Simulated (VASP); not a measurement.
A run of VASP 6.6.1 is set up as follows.

File INCAR:

```
SYSTEM = F
ALGO = Normal ; EDIFF = 1E-7
EDIFFG = -0.005 ; ENCUT = 600
GGA_COMPAT = .FALSE. ; IBRION = 2
ISIF = 3 ; ISMEAR = -1
LASPH = .TRUE. ; LCHARG = .FALSE.
LREAL = .FALSE. ; LWAVE = .FALSE.
NELM = 120 ; NELMIN = 4
NSW = 32 ; PREC = Accurate
PSTRESS = 430.0 ; SIGMA = 0.05
```

Contents of KPOINTS:

```
k-points
0
G
  14 14 14
  0 0 0
```

The input POSCAR:

```
F
1.0
    0.0000000000      2.0933648567      2.0933648567
    2.0933648567      0.0000000000      2.0933648567
    2.0933648567      2.0933648567      0.0000000000
F
2
Direct
   -0.1250000000     -0.1250000000     -0.1250000000
    0.1250000000      0.1250000000      0.1250000000
```

Potentials or basis: VASP PAW LDA potentials, release 64 (F).

Launch:

```bash
$ cat potpaw_LDA.64/F/POTCAR > POTCAR
$ mpirun -np 1 vasp_std > vasp.out
```

(1) Estimate the band gap on the k mesh.

(2) What does it give for the relaxed volume?

(3) What does it give for the relaxed cell?

(4) Estimate the space group after relaxing (to 0.1 Å).

## Answers

(1) zero (bands 7 and 8 overlap by 2.13 eV).

(2) 9.16 Å³/atom.

(3) a = 2.959 Å, b = 2.959 Å, c = 2.959 Å, α = 60.00°, β = 60.00°, γ = 60.00°.

(4) Fd-3m (No. 227).

Caveat: the cell is relaxed towards a set pressure, so the run minimises the enthalpy, not the energy.

The LDA cell relaxation behind this (2 atoms in its input) took 19 s on one MPI rank of Intel Xeon 8481C. The host was shared with other jobs, which can slow a run.
